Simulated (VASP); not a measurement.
# LaAl3N2 (P4/mmm) in VASP: single point with PBE

Aim: the single point of LaAl3N2 with PBE.

Program: VASP 6.6.1. These are calculated values, not measurements. Logs are shortened: lines on timing, memory, paths and dates and some standing lists are left out, and cuts for length are marked.

## Step 1: The cell of the first run

The structure is tetragonal, space group P4/mmm (No. 123). The conventional cell has a = 3.526 Å, b = 3.526 Å, c = 9.792 Å, α = 90.00°, β = 90.00°, γ = 90.00°. La (site symmetry 4/mmm) has 8 N at 2.58 Å and 2 Al at 3.48 Å and 4 La at 3.53 Å within 3.6 Å. Al (site symmetry 4mm) has 9 Al at 2.83 to 3.53 Å and 1 La at 3.48 Å and 4 N at 3.77 Å within 3.8 Å. Within 3.8 Å of Al (site symmetry 4/mmm) lie 12 Al at 2.87 to 3.53 Å. N (site symmetry 4mm) has 1 N at 1.31 Å within 1.8 Å.

The cell was generated, and may not be a known phase.

## Step 2: Single point, PBE

The input, INCAR:

```
SYSTEM = LaAl3N2
PREC = Accurate ; ENCUT = 600
EDIFF = 1E-6 ; ISMEAR = 0
SIGMA = 0.2 ; LREAL = .False.
LASPH = .True. ; NELM = 200
ALGO = Normal ; ISIF = 2
LWAVE = .False. ; LCHARG = .False.
GGA = PE ; NBANDS = 24
GGA_COMPAT = .False. ; LMAXMIX = 6
```

The input, KPOINTS:

```
regular mesh
0
Gamma
  5 5 2
  0 0 0
```

The input, POSCAR:

```
LaAl3N2
1.0
    3.5264263506      0.0000000000      0.0000000000
    0.0000000000      3.5264263506      0.0000000000
    0.0000000000      0.0000000000      9.7918061811
La Al N
1 3 2
Direct
    0.5000000000      0.5000000000      0.0000000000
    0.5000000000      0.5000000000      0.3554240108
    0.5000000000      0.5000000000      0.6445759892
    0.0000000000      0.0000000000      0.5000000000
    0.0000000000      0.0000000000      0.9328689919
    0.0000000000      0.0000000000      0.0671310081
```

Potentials or basis: VASP PAW PBE potentials, release 64 (La, Al, N).

Started as:

```
> cat potpaw_PBE.64/La/POTCAR potpaw_PBE.64/Al/POTCAR potpaw_PBE.64/N/POTCAR > POTCAR
> mpirun -np 1 vasp_std > vasp.out
```

OUTCAR:

```text
SYSTEM = LaAl3N2
   PREC = Accurate
   ENCUT = 600
   EDIFF = 1E-6
   ISMEAR = 0
   LREAL = .False.
   LASPH = .True.
   NELM = 200
   ISIF = 2
   GGA = PE

 ion  position               nearest neighbor table
   1  0.500  0.500  0.000-   5 2.58   6 2.58   5 2.58   6 2.58   5 2.58   6 2.58   5 2.58   6 2.58
                             2 3.48   3 3.48
   2  0.500  0.500  0.355-   3 2.83   4 2.87   4 2.87   4 2.87   4 2.87   1 3.48
   3  0.500  0.500  0.645-   2 2.83   4 2.87   4 2.87   4 2.87   4 2.87   1 3.48
   4  0.000  0.000  0.500-   2 2.87   3 2.87   2 2.87   3 2.87   2 2.87   3 2.87   2 2.87   3 2.87

   5  0.000  0.000  0.933-   6 1.31   1 2.58   1 2.58   1 2.58   1 2.58
   6  0.000  0.000  0.067-   5 1.31   1 2.58   1 2.58   1 2.58   1 2.58

  LATTYP: Found a simple tetragonal cell.
 ALAT       =     3.5264263506
 C/A-ratio  =     2.7766937992

  Lattice vectors:

 A1 = (   3.5264263506,   0.0000000000,   0.0000000000)
 A2 = (   0.0000000000,   3.5264263506,   0.0000000000)
 A3 = (   0.0000000000,   0.0000000000,   9.7918061811)

Analysis of symmetry for initial positions (statically):
=====================================================================
 Subroutine PRICEL returns:
 Original cell was already a primitive cell.

 Routine SETGRP: Setting up the symmetry group for a
 simple tetragonal supercell.

 Subroutine GETGRP returns: Found 16 space group operations
 (whereof 16 operations were pure point group operations)
 out of a pool of 16 trial point group operations.

The static configuration has the point symmetry D_4h.

Analysis of symmetry for dynamics (positions and initial velocities):
=====================================================================
 Subroutine PRICEL returns:
 Original cell was already a primitive cell.

 Routine SETGRP: Setting up the symmetry group for a
 simple tetragonal supercell.

 Subroutine GETGRP returns: Found 16 space group operations
 (whereof 16 operations were pure point group operations)
 out of a pool of 16 trial point group operations.

The dynamic configuration has the point symmetry D_4h.

 Subroutine INISYM returns: Found 16 space group operations
 (whereof 16 operations are pure point group operations),
 and found     1 'primitive' translations

----------------------------------------------------------------------------------------

                                     Primitive cell

  volume of cell :     121.7678

  direct lattice vectors                    reciprocal lattice vectors
     3.526426351  0.000000000  0.000000000     0.283573199  0.000000000  0.000000000
     0.000000000  3.526426351  0.000000000     0.000000000  0.283573199  0.000000000
     0.000000000  0.000000000  9.791806181     0.000000000  0.000000000  0.102126204

  length of vectors
     3.526426351  3.526426351  9.791806181     0.283573199  0.283573199  0.102126204

  position of ions in fractional coordinates (direct lattice)
     0.500000000  0.500000000  0.000000000
     0.500000000  0.500000000  0.355424011
     0.500000000  0.500000000  0.644575989
     0.000000000  0.000000000  0.500000000
     0.000000000  0.000000000  0.932868992
     0.000000000  0.000000000  0.067131008

  ion indices of the primitive-cell ions
   primitive index   ion index
                 1           1
                 2           2
                 3           3
                 4           4
                 5           5
                 6           6

----------------------------------------------------------------------------------------

 KPOINTS: regular mesh

Automatic generation of k-mesh.
 Grid dimensions read from file:
 generate k-points for:    5    5    2

 Generating k-lattice:

  Cartesian coordinates                     Fractional coordinates (reciprocal lattice)
     0.056714640  0.000000000  0.000000000     0.200000000  0.000000000  0.000000000
     0.000000000  0.056714640  0.000000000     0.000000000  0.200000000  0.000000000
     0.000000000  0.000000000  0.051063102     0.000000000  0.000000000  0.500000000

  Length of vectors
     0.056714640  0.056714640  0.051063102

  Shift w.r.t. Gamma in fractional coordinates (k-lattice)
     0.000000000  0.000000000  0.000000000

 Subroutine IBZKPT returns following result:
 ===========================================

 Found     12 irreducible k-points:

 Following reciprocal coordinates:
            Coordinates               Weight
  0.000000  0.000000  0.000000      1.000000
  0.200000  0.000000  0.000000      4.000000
  0.400000  0.000000  0.000000      4.000000
  0.200000  0.200000  0.000000      4.000000
  0.400000  0.200000  0.000000      8.000000
  0.400000  0.400000  0.000000      4.000000
  0.000000  0.000000  0.500000      1.000000
  0.200000  0.000000  0.500000      4.000000
  0.400000  0.000000  0.500000      4.000000
  0.200000  0.200000  0.500000      4.000000
  0.400000  0.200000  0.500000      8.000000
  0.400000  0.400000  0.500000      4.000000
   k-points           NKPTS =     12   k-points in BZ     NKDIM =     12   number of bands    NBANDS=     24
   number of dos      NEDOS =    301   number of ions     NIONS =      6
   total plane-waves  NPLWV =  62720
   dimension x,y,z NGX =    28 NGY =   28 NGZ =   80
   dimension x,y,z NGXF=    56 NGYF=   56 NGZF=  160
   ions per type =               1   3   2
   NGX,Y,Z   is equivalent  to a cutoff of  13.20, 13.20, 13.58 a.u.
   NGXF,Y,Z  is equivalent  to a cutoff of  26.40, 26.40, 27.16 a.u.
 SYSTEM =  LaAl3N2
   PREC   = accura    normal or accurate (medium, high low for compatibility)
   ISTART =      0    job   : 0-new  1-cont  2-samecut
   ICHARG =      2    charge: 1-file 2-atom 10-const
   ISPIN  =      1    spin polarized calculation?
   LNONCOLLINEAR =      F non collinear calculations
   LSORBIT =      F    spin-orbit coupling
   LASPH  =      T    aspherical Exc in radial PAW
   ENCUT  =  600.0 eV  44.10 Ry    6.64 a.u.   7.04  7.04 19.56*2*pi/ulx,y,z
   NELM   =    200;   NELMIN=  2; NELMDL= -5     # of ELM steps
   EDIFF  = 0.1E-05   stopping-criterion for ELM
   LREAL  =      F    real-space projection
   EDIFFG = 0.1E-04   stopping-criterion for IOM
   NSW    =      0    number of steps for IOM
   IBRION =     -1    ionic relax: 0-MD 1-quasi-New 2-CG
   NFREE  =      0    steps in history (QN), initial steepest desc. (CG)
   ISIF   =      2    stress and relaxation
   ISYM   =      2    0-nonsym 1-usesym 2-fastsym
   POTIM  = 0.5000    time-step for ionic-motion
   TEBEG  =    0.0;   TEEND  =   0.0 temperature during run
   PSTRESS=    0.0 pullay stress
   NELECT =      30.0000    total number of electrons
   NUPDOWN=      -1.0000    fix difference up-down
   EMIN   =  10.00;   EMAX   =-10.00  energy-range for DOS
   EFERMI =   0.00;   METHOD = LEGACY
   ISMEAR =     0;   SIGMA  =   0.20  broadening in eV -4-tet -1-fermi 0-gaus
   EFERMI_NEDOS =   21; number of points for ismear=-14 and -15
   IALGO  =     38    algorithm
   IMIX   =      4    mixing-type and parameters
     AMIX     =   0.40;   BMIX     =  1.00
     AMIX_MAG =   1.60;   BMIX_MAG =  1.00
  volume/ion in A,a.u.               =      20.29       136.95
  Fermi-wavevector in a.u.,A,eV,Ry     =   1.026292  1.939411 14.330690  1.053276
  Thomas-Fermi vector in A             =   2.160178
   LORBIT       =      0    0 simple, 1 ext, 2 COOP (PROOUT), +10 PAW based schemes
   GGA     = PE    functional components
   LHFCALC =     F    Hartree Fock is set to
   AEXX    =    0.0000 exact exchange contribution
   IVDW    =     0    specifies the selected vdW correction
   LEPSILON=     F    determine dielectric tensor
   LRPA    =     F    only Hartree local field effects (RPA)
 non-spin polarized calculation
 Gauss-broadening in eV      SIGMA  =   0.20
  energy-cutoff  :      600.00
  volume of cell :      121.77
 maximum number of plane-waves:      4081
   NGX = 15   NGY = 15   NGZ = 39

 number of electron      30.0000002 magnetization

 Free energy of the ion-electron system (eV)
  ---------------------------------------------------
  ext. energy  EPLUGINS =         0.00000000
  ---------------------------------------------------
  free energy    TOTEN  =       -32.45495418 eV

  energy without entropy =      -32.39217458  energy(sigma->0) =      -32.42356438

 E-fermi :   5.3063     XC(G=0):  -9.3047

 val. band max:        5.3014219751   @ k =   0.0000   0.0000   0.5000
 cond. band min:       5.3085278186   @ k =   0.0000   0.0000   0.0000
 fundamental gap:      0.0071058435
 Fermi energy:         5.3063193026

 k-point     1 :       0.0000    0.0000    0.0000
  band No.  band energies     occupation
      1     -26.9365      2.00000
      2     -15.0089      2.00000
      3     -10.7722      2.00000
      4     -10.4156      2.00000
      5     -10.4156      2.00000
      6      -4.0888      2.00000
[... 16 lines left out ...]
     23       8.4459      0.00000
     24       8.6143      0.00000

 k-point     2 :       0.2000    0.0000    0.0000
  band No.  band energies     occupation
      1     -26.8661      2.00000
      2     -15.4305      2.00000
      3     -10.6528      2.00000
      4     -10.2835      2.00000
      5     -10.1329      2.00000
      6      -4.3099      2.00000
[... 16 lines left out ...]
     23       8.5443      0.00000
     24       8.5898      0.00000

 k-point     3 :       0.4000    0.0000    0.0000
  band No.  band energies     occupation
      1     -26.7473      2.00000
      2     -16.0391      2.00000
      3     -10.4417      2.00000
      4     -10.0508      2.00000
      5      -9.7197      2.00000
      6      -4.6912      2.00000
[... 16 lines left out ...]
     23       8.6529      0.00000
     24       8.7699      0.00000

 k-point     4 :       0.2000    0.2000    0.0000
  band No.  band energies     occupation
      1     -26.8013      2.00000
      2     -15.5668      2.00000
      3     -10.8906      2.00000
      4     -10.5485      2.00000
      5      -9.7265      2.00000
      6      -4.4099      2.00000
[... 16 lines left out ...]
     23       8.3758      0.00000
     24       8.3873      0.00000

 k-point     5 :       0.4000    0.2000    0.0000
  band No.  band energies     occupation
      1     -26.6927      2.00000
      2     -15.8469      2.00000
      3     -10.8468      2.00000
      4     -10.3672      2.00000
      5     -10.1140      2.00000
      6      -4.6021      2.00000
[... 16 lines left out ...]
     23       8.3632      0.00000
     24       8.4779      0.00000

 k-point     6 :       0.4000    0.4000    0.0000
  band No.  band energies     occupation
      1     -26.6017      2.00000
      2     -15.4821      2.00000
      3     -11.5651      2.00000
      4     -11.1549      2.00000
      5     -10.2417      2.00000
      6      -4.4518      2.00000
[... 16 lines left out ...]
     23       8.1914      0.00000
     24       8.2886      0.00000

 k-point     7 :       0.0000    0.0000    0.5000
  band No.  band energies     occupation
      1     -26.9365      2.00000
      2     -15.0089      2.00000
      3     -10.7723      2.00000
      4     -10.4157      2.00000
      5     -10.4157      2.00000
      6      -4.1235      2.00000
[... 16 lines left out ...]
     23       8.3917      0.00000
     24       8.7240      0.00000

 k-point     8 :       0.2000    0.0000    0.5000
  band No.  band energies     occupation
      1     -26.8661      2.00000
      2     -15.4304      2.00000
      3     -10.6529      2.00000
      4     -10.2835      2.00000
      5     -10.1329      2.00000
      6      -4.3190      2.00000
[... 16 lines left out ...]
     23       8.4569      0.00000
     24       8.5547      0.00000

 k-point     9 :       0.4000    0.0000    0.5000
  band No.  band energies     occupation
      1     -26.7473      2.00000
      2     -16.0391      2.00000
      3     -10.4418      2.00000
      4     -10.0508      2.00000
      5      -9.7197      2.00000
      6      -4.6925      2.00000
[... 16 lines left out ...]
     23       8.5069      0.00000
     24       8.5855      0.00000

 k-point    10 :       0.2000    0.2000    0.5000
  band No.  band energies     occupation
      1     -26.8013      2.00000
      2     -15.5668      2.00000
      3     -10.8906      2.00000
      4     -10.5486      2.00000
      5      -9.7265      2.00000
      6      -4.4142      2.00000
[... 16 lines left out ...]
     23       8.4155      0.00000
     24       8.4745      0.00000

 k-point    11 :       0.4000    0.2000    0.5000
  band No.  band energies     occupation
      1     -26.6927      2.00000
      2     -15.8468      2.00000
      3     -10.8468      2.00000
      4     -10.3673      2.00000
      5     -10.1140      2.00000
      6      -4.6031      2.00000
[... 16 lines left out ...]
     23       8.3141      0.00000
     24       8.4050      0.00000

 k-point    12 :       0.4000    0.4000    0.5000
  band No.  band energies     occupation
      1     -26.6017      2.00000
      2     -15.4821      2.00000
      3     -11.5651      2.00000
      4     -11.1549      2.00000
      5     -10.2417      2.00000
      6      -4.4522      2.00000
[... 16 lines left out ...]
     23       8.2778      0.00000
     24       8.2846      0.00000

------------------------ aborting loop because EDIFF is reached ----------------------------------------

  FORCE on cell =-STRESS in cart. coord.  units (eV):
  Direction    XX          YY          ZZ          XY          YZ          ZX
  --------------------------------------------------------------------------------------
  -------------------------------------------------------------------------------------
  Total       -0.2226634     -0.2226634      0.0875338      0.0000000      0.0000000     -0.0000000
  in kB       -2.9297258     -2.9297258      1.1517385      0.0000000      0.0000000     -0.0000000
  external PRESSURE =      -1.5692377 kB  Pullay stress =       0.0000000 kB

 VOLUME and BASIS-vectors are now :
 -----------------------------------------------------------------------------
  energy-cutoff  :      600.00
  volume of cell :      121.77
      direct lattice vectors                 reciprocal lattice vectors
     3.526426351  0.000000000  0.000000000     0.283573199  0.000000000  0.000000000
     0.000000000  3.526426351  0.000000000     0.000000000  0.283573199  0.000000000
     0.000000000  0.000000000  9.791806181     0.000000000  0.000000000  0.102126204

 POSITION                                       TOTAL-FORCE (eV/Angst)
 -----------------------------------------------------------------------------------
      1.76321      1.76321      0.00000         0.000000     -0.000000      0.000000
      1.76321      1.76321      3.48024         0.000000     -0.000000     -0.048495
      1.76321      1.76321      6.31156         0.000000      0.000000      0.048495
      0.00000      0.00000      4.89590         0.000000     -0.000000      0.000000
      0.00000      0.00000      9.13447         0.000000     -0.000000     -0.154037
      0.00000      0.00000      0.65733         0.000000     -0.000000      0.154037
 -----------------------------------------------------------------------------------
    total drift:                               -0.000000      0.000000     -0.000000

  FREE ENERGIE OF THE ION-ELECTRON SYSTEM (eV)
  ---------------------------------------------------
  free  energy   TOTEN  =       -32.4549541805 eV

  energy  without entropy=      -32.3921745788  energy(sigma->0) =      -32.42356438
```

Run time: 1.7 min. Hardware: 1 thread of Intel Xeon 8481C, shared host; peak memory 0.26 GiB.

Results:

- Free energy: -32.4550 eV
- Pressure: -0.2 GPa
- Largest force: 0.154 eV/Å
- Band gap on the k mesh: zero (bands 15 and 16 overlap by 0.87 eV)

Forces on the atoms (eV/Å):
```
La   0.000  0.000  0.000
Al   0.000  0.000 -0.048
Al   0.000  0.000  0.048
Al   0.000  0.000  0.000
N    0.000  0.000 -0.154
N    0.000  0.000  0.154
```

Caveat: spin-orbit coupling is left out, which moves the levels of the heavy elements.
